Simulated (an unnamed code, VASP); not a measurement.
One calculation of SnSe, two programs

Contents of POSCAR:

```
SnSe
1.0
    0.0000000000      3.0100000000      3.0100000000
    3.0100000000      0.0000000000      3.0100000000
    3.0100000000      3.0100000000      0.0000000000
Sn Se
1 1
Direct
    0.0000000000      0.0000000000      0.0000000000
    0.5000000000      0.5000000000      0.5000000000
```

The input INCAR.step1:

```
ALGO = Normal ; EDIFF = 1E-5
ENCUT = 520 ; GGA = PE
ISIF = 2 ; ISMEAR = -1
LASPH = T ; LCHARG = F
LREAL = F ; LWAVE = T
NBANDS = 17 ; NELM = 60
PREC = Accurate ; SIGMA = 0.05
```

INCAR.step2

```
AEXX = 0.5 ; ALGO = Normal
EDIFF = 1E-6 ; ENCUT = 520
GGA = PE ; HFSCREEN = 0.2
ISIF = 2 ; ISMEAR = -1
ISTART = 1 ; LASPH = T
LCHARG = F ; LHFCALC = T
LREAL = F ; LWAVE = F
NBANDS = 17 ; NELM = 60
PREC = Accurate ; PRECFOCK = Normal
SIGMA = 0.05
```

KPOINTS

```
k-points
0
Gamma
  4 4 4
```

Contents of input.yaml:

```yaml
crystal:
  lattice:
    - [0.0, 3.01, 3.01]
    - [3.01, 0.0, 3.01]
    - [3.01, 3.01, 0.0]
  atoms:
    - { symbol: Sn, position: [0.0, 0.0, 0.0] }
    - { symbol: Se, position: [0.5, 0.5, 0.5] }
hamiltonian:
  xc: { exchange: pbe, correlation: pbe, exx: { coeff: 0.5, omega: 0.2 } }
  pseudopotentials: { kind: paw }
kpoints:
  mp_grid: { grid: [4, 4, 4] }
scf:
  occupations: { method: fermi_dirac, width: 0.05 }
output:
  forces: true
  stress: true
  eigenvalues: true
  write_density: true
  write_potential: true
  elf: true
  volumetric_format: npy
```

Alike in both runs: task single point; functional PBE-based screened hybrid with a share of 0.5 of exact exchange and HFSCREEN = 0.2; k mesh 4 × 4 × 4; occupations fermi-dirac, width 0.05 eV; no spin polarisation.

|  | VASP | unnamed code |
| --- | --- | --- |
| version | VASP 6.6.1 | unnamed code |
| potentials or method | VASP PAW PBE potentials, release 64 (Sn_d, Se) | unnamed-code PAW |
| plane-wave cutoff (eV) | 520 | 420 |
| valence electrons in the cell | 20 | 30 |

|  | VASP | unnamed code | unnamed code less VASP |
| --- | --- | --- | --- |
| gap on the k mesh at the Fermi level (eV) | 0.32 | 0.35 | +0.030 |
| least direct gap on the mesh (eV) | 0.32 | 0.35 | +0.030 |
| pressure (GPa) | -3.1 | -3.0 | +0.12 |

VASP's potentials were made for PBE, not for PBE-based screened hybrid. The functional is the same, so the differences come from potentials, cutoffs and numerics. VASP's potentials hold 20 valence electrons a cell and the unnamed code's 30, so a difference there can come from the potentials and not from the codes.

The k mesh is coarse, so the values compare programs but aren't converged.

Run times:

- unnamed code: 11 s of wall time on 2 threads of an Intel Xeon 6975P-C (Granite Rapids), started by `dft run input.yaml --threads 2 --pin off --max-ram 5632MiB --backend cpu --events-out ev --progress --plain --runs-dir out`.

Each time is that of a single run on a host shared with other jobs, which can slow it. A run may also have computed things that aren't shown. The unnamed code was a development build.
